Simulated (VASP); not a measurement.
Input of a VASP 6.6.1 run:

Contents of POSCAR:

```
CO
1.0
    7.7417530000      0.0000000000      0.0000000000
    0.0000000000      7.7417530000      0.0000000000
    0.0000000000      0.0000000000      7.7417530000
O C
8 8
Direct
    0.7742174156      0.7274063122      0.5237960963
    0.9368937500      0.5365322298      0.8853033673
    0.2536505621      1.0913548908      0.6174441370
    0.1307326648      0.0195950452      0.1099880092
    0.2064519496      0.3740238161      0.3399617632
    0.6567375632      0.4670518421      0.1523040066
    0.6640356519      0.9048079937      0.9966864094
    0.6683370033      0.2562985412      0.5867404966
    0.8674908641      0.7521164780      0.4154097916
    1.0580161883      0.6080664160      0.8614457217
    0.2893659873      0.9643552307      0.6606643224
    0.0293473584      0.0144411737      0.0191687852
    0.2508346624      0.4742853460      0.4345785767
    0.6983043763      0.3316303168      0.1077404562
    0.6352308063      0.8404943945      0.8664316725
    0.5618107423      0.3471694331      0.5534276281
```

File INCAR.step1:

```
SYSTEM = CO
  PREC = Accurate
  ENCUT = 520
  ISMEAR = -1
  SIGMA = 0.002
  LREAL = Auto
  LASPH = .TRUE.
  NELM = 80
  NBANDS = 54
  GGA = PE
  ALGO = Normal
  EDIFF = 1E-4
  LWAVE = .TRUE.
  LCHARG = .FALSE.
```

File INCAR.step2:

```
SYSTEM = CO
  PREC = Accurate
  ENCUT = 520
  EDIFF = 1E-6
  ISMEAR = -1
  SIGMA = 0.002
  LREAL = Auto
  LASPH = .TRUE.
  NELM = 80
  ALGO = Normal
  ISIF = 2
  LWAVE = .FALSE.
  LCHARG = .TRUE.
  METAGGA = R2SCAN
  LMIXTAU = .TRUE.
  IVDW = 12
  VDW_S6 = 1.0
  VDW_S8 = 0.78981345
  VDW_A1 = 0.49484001
  VDW_A2 = 5.73083694
  LELF = .TRUE.
  LVHAR = .TRUE.
  NBANDS = 54
  ISTART = 1
```

The input KPOINTS:

```
regular mesh
0
G
  1 1 1
  0 0 0
```

Potentials or basis: VASP PAW PBE potentials, release 64 (O, C).

The run is started by

```sh
$ cat potpaw_PBE.64/O/POTCAR potpaw_PBE.64/C/POTCAR > POTCAR
$ cp INCAR.step1 INCAR
$ mpirun -np 1 vasp_gam > vasp.out
$ cp INCAR.step2 INCAR
$ mpirun -np 1 vasp_gam > vasp.out
```

Predict the largest force.

13.043 eV/Å.

What does it give for the pressure?

3.8 GPa.

Stress tensor (GPa, compression positive):
```
 5.18 -0.18  2.42
-0.18  3.42 -1.29
 2.42 -1.29  2.75
```

Caveat: the k points lie up to 0.81 Å⁻¹ apart, too coarse for converged energies, forces and pressures; the atoms stand as in a frame of molecular dynamics; the PAW data sets were made with another functional, which shifts forces and pressure a little.

Run time: the r2SCAN+D3(BJ) single point behind this (16 atoms in its input) took 4.3 min (wall time) on one MPI rank of AMD EPYC 7R43 (Zen 3). The host was shared with other jobs.
